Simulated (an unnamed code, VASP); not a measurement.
**Two plane-wave programs on NbGa26P27**

```xyz
54
Lattice="0.0000 8.1758 8.1758 8.1758 0.0000 8.1758 8.1758 8.1758 0.0000" Properties=species:S:1:pos:R:3 pbc="T T T"
Nb    0.0015    0.0024    0.0000
Ga    2.7365    2.7371   -0.0099
Ga    5.4409    5.4413   -0.0094
Ga    2.7370   -0.0075    2.7357
Ga    5.4529    2.7250    2.7227
Ga    8.1857    5.4415    2.7341
Ga    5.4413   -0.0078    5.4395
Ga    8.1850    2.7368    5.4388
Ga   10.9014    5.4517    5.4499
Ga   -0.0083    2.7373    2.7355
Ga    2.7241    5.4532    2.7228
Ga    5.4406    8.1858    2.7346
Ga    2.7244    2.7249    5.4513
Ga    5.4529    5.4535    5.4508
Ga    8.1762    8.1767    5.4486
Ga    5.4406    2.7371    8.1837
Ga    8.1764    5.4505    8.1748
Ga   10.9025    8.1768    8.1744
Ga   -0.0084    5.4416    5.4397
Ga    2.7359    8.1857    5.4391
Ga    5.4512   10.9016    5.4500
Ga    2.7362    5.4410    8.1836
Ga    5.4498    8.1766    8.1750
Ga    8.1761   10.9026    8.1745
Ga    5.4513    5.4517   10.9001
Ga    8.1764    8.1768   10.9006
Ga   10.9014   10.9018   10.8998
P     1.3890    1.3895    1.3879
P     4.0885    4.0892    1.3526
P     6.7894    6.7902    1.3861
P     4.0893    1.3548    4.0876
P     6.8234    4.0895    4.0865
P     9.5384    6.8150    4.0878
P     6.7894    1.3889    6.7879
P     9.5381    4.0896    6.8129
P    12.2636    6.8149    6.8129
P     1.3539    4.0895    4.0876
P     4.0883    6.8237    4.0869
P     6.8144    9.5386    4.0879
P     4.0887    4.0894    6.8213
P     6.8142    6.8147    6.8128
P     9.5385    9.5389    6.8124
P     6.8145    4.0898    9.5369
P     9.5385    6.8146    9.5367
P    12.2632    9.5387    9.5363
P     1.3878    6.7900    6.7882
P     4.0891    9.5385    6.8131
P     6.8144   12.2639    6.8131
P     4.0891    6.8148    9.5370
P     6.8140    9.5389    9.5369
P     9.5381   12.2635    9.5363
P     6.8147    6.8151   12.2619
P     9.5379    9.5386   12.2616
P    12.2642   12.2645   12.2629
```

Alike in both runs: task single point; functional PBE; k mesh 1 × 1 × 1; occupations gaussian, width 0.05 eV; collinear spin.

|  | VASP | unnamed code |
| --- | --- | --- |
| version | VASP 6.6.1 | unnamed code |
| potentials or method | VASP PAW PBE potentials, release 64 (Nb_sv, Ga_d, P) | scalar-relativistic, plane waves, PAW |
| plane-wave cutoff (eV) | 400 | 420 |
| valence electrons in the cell | 486 | 486 |

The unnamed code gave:

```
gap on the k mesh at the Fermi level (eV)                     : 0.76
net moment per atom (μB)                                      : 0.04
size of the moment on the site where the two differ most (μB) : 0.78
```

Task: Which values does VASP return?

Result: gap on the k mesh at the Fermi level (eV): 0.76; net moment per atom (μB): 0.04; size of the moment on the site where the two differ most (μB): 1.01.

Site moments also hang on the region over which each program counts them. The unnamed code's warnings: stability check not made.

Run times:

- unnamed code: 66 s of wall time on 8 threads of an AMD EPYC 9R45 (Zen 5), started by `dft run input.yaml --threads 8 --pin off --max-ram 16384MiB --backend cpu --events-out ev --progress --plain --runs-dir out`.

Each run was timed once on a host shared with other jobs, which can slow it. A run may also have computed things that aren't shown. The unnamed code was a development build. These times show the scale of the cost.
